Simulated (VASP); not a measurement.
Si, 4 atoms in the cell. It takes space group P6_3/mmc (No. 194, hexagonal). The conventional cell has a = 3.967 Å, b = 3.967 Å, c = 5.775 Å, α = 90.00°, β = 90.00°, γ = 120.00°. Si (site symmetry 3m) has 4 Si at 1.99 to 2.46 Å within 2.6 Å. This isn't the form of Si at room conditions, which is diamond. This cell differs from its parent crystal: atoms shifted along a free coordinate, c/a of the conventional cell at fixed volume 1.4557.

- Program: VASP 6.6.1
- Task: single point
- Functional: LDA
- Potentials or basis: VASP PAW LDA potentials, release 64 (Si)
- Cutoff: 520 eV
- k mesh: 12 × 12 × 6
- Occupations: gaussian, width 0.03 eV
- Spin: no spin polarisation
- Dipole correction: no
- Further INCAR settings: ALGO = Normal; EDIFF = 1e-06; NBANDS = 16

Potentials or basis: VASP PAW LDA potentials, release 64 (Si).

The run is started by

```console
$ cat potpaw_LDA.64/Si/POTCAR > POTCAR
$ mpirun -np 1 vasp_std > vasp.out
```

Hardware: 1 thread of AMD EPYC 9R45 96-Core Processor (Zen 5), with other jobs on the host.

Estimate the wall time of this run.

Run time: 49 s on 1 thread of AMD EPYC 9R45 96-Core Processor (Zen 5) (shared host), peak memory 0.17 GiB. Counts: scf iterations 13, k points 76.
